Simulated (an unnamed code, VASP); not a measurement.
# HfO2 in VASP and in the unnamed code

```
Hf O
1.0
     3.66624    0.00000    0.00000
     0.00000    3.66624    0.00000
     0.00000    0.00000    4.94254
Hf O
2 4
Cartesian
  1.8331 1.8331 2.4713
  0.0000 0.0000 0.0000
  0.0000 1.8331 3.4408
  1.8331 0.0000 3.9730
  1.8331 0.0000 1.5017
  0.0000 1.8331 0.9695
```

Change from the starting cell: strain +0.025 along x and y, -0.050 along z, atoms carried along.

Alike in both runs: task single point; functional r2SCAN; k mesh 6 × 6 × 6; occupations gaussian, width 0.05 eV; no spin polarisation.

|  | VASP | unnamed code |
| --- | --- | --- |
| version | VASP 6.6.1 | unnamed code |
| potentials or method | VASP PAW PBE potentials, release 64 (Hf_pv, O) | scalar-relativistic, plane waves, PAW |
| plane-wave cutoff (eV) | 520 | 500 |
| valence electrons in the cell | 44 | 76 |

VASP gave:

* gap on the k mesh at the Fermi level (eV): 4.26
* least direct gap on the mesh (eV): 4.30
* pressure (GPa): -4.6
* traceless stress, the component that is largest in VASP (GPa): 19.80
* rms of the force components (eV/Å): 0.070

Q: Estimate the unnamed code's values.

A: gap on the k mesh at the Fermi level (eV): 4.30; least direct gap on the mesh (eV): 4.34; pressure (GPa): -1.0; traceless stress, the component that is largest in VASP (GPa): 19.29; rms of the force components (eV/Å): 0.098.

VASP's potentials were made for PBE, not for r2SCAN. Atom by atom the forces differ by 0.028 eV/Å (rms over components). VASP's potentials hold 44 valence electrons a cell and the unnamed code's 76, so a difference there can come from the potentials and not from the codes.

Neither program's run includes spin-orbit coupling.

Cost of the runs:

- unnamed code: 6.2 s of wall time on 2 threads of an Intel Xeon Platinum 8375C (Ice Lake), started by `dft run input.yaml --threads 2 --pin off --max-ram 5120MiB --backend cpu --events-out ev --progress --plain --runs-dir out`.

Each time is that of a single run on a shared host, so it is rough. A run may also have computed things that aren't shown. The unnamed code was a development build.
